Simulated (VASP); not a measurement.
Rb2VCl6, 9 atoms in the cell. Symmetry: Fm-3m, No. 225, cubic system. The conventional cell has a = 9.921 Å, b = 9.921 Å, c = 9.921 Å, α = 90.00°, β = 90.00°, γ = 90.00°. Rb (site symmetry -43m) has 12 Cl at 3.51 Å and 4 V at 4.30 Å within 4.6 Å. V (site symmetry m-3m) has 6 Cl at 2.32 Å within 3.1 Å. Cl (site symmetry 4mm) has 1 V at 2.32 Å within 3.1 Å. 

- Program: VASP 6.6.1
- Task: single point
- Functional: PBE
- Potentials or basis: VASP PAW PBE potentials, release 64 (Rb_sv, V_sv, Cl)
- Cutoff: 520 eV
- k mesh: 4 × 4 × 4
- Occupations: gaussian, width 0.1 eV
- Spin: collinear spin, ferromagnetic start
- Starting moments: [0.0, 0.0, 2.0, 0.0, 0.0, 0.0, 0.0, 0.0, 0.0] μB
- Dipole correction: no
- Further INCAR settings: ALGO = Normal; EDIFF = 1e-07; NBANDS = 50

Potentials or basis: VASP PAW PBE potentials, release 64 (Rb_sv, V_sv, Cl).

Run with:

```sh
$ cat potpaw_PBE.64/Rb_sv/POTCAR potpaw_PBE.64/V_sv/POTCAR potpaw_PBE.64/Cl/POTCAR > POTCAR
$ mpirun -np 1 vasp_std > vasp.out
```

Hardware: 1 thread of Intel(R) Xeon(R) Platinum 8488C (Sapphire Rapids) (shared host).

**Question.** Estimate the wall time of this run.

**Answer.** Run time: 4.1 min on 1 thread of Intel(R) Xeon(R) Platinum 8488C (Sapphire Rapids), on a shared host, peak memory 0.58 GiB. Counts: scf iterations 19, k points 8.
